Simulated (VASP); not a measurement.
Si8O16F (a cell with a defect), 25 atoms in the cell. The cell holds a defect, 25 atoms: a = 8.726 Å, b = 8.726 Å, c = 7.186 Å, α = 65.69°, β = 65.69°, γ = 48.63°. 

- Program: VASP 6.6.1
- Task: single point
- Functional: PBE
- Potentials or basis: VASP PAW PBE potentials, release 64 (Si, O, F)
- Cutoff: 520 eV
- k mesh: 1 × 1 × 1
- Occupations: fermi-dirac, width 0.01 eV
- Spin: no spin polarisation
- Dipole correction: no
- Charge: -1
- Further INCAR settings: ALGO = Normal; EDIFF = 1e-06; NBANDS = 86; NELECT = 136.0

Potentials or basis: VASP PAW PBE potentials, release 64 (Si, O, F).

Launch:

```console
$ cat potpaw_PBE.64/Si/POTCAR potpaw_PBE.64/O/POTCAR potpaw_PBE.64/F/POTCAR > POTCAR
$ mpirun -np 1 vasp_gam > vasp.out
```

Hardware: 1 thread of Intel Xeon 8481C (shared host).

Question: Estimate the wall time of this run.

Answer: It took 2.3 min on 1 thread of Intel Xeon 8481C, on a shared host, peak memory 0.53 GiB. Counts: scf iterations 16, k points 1.
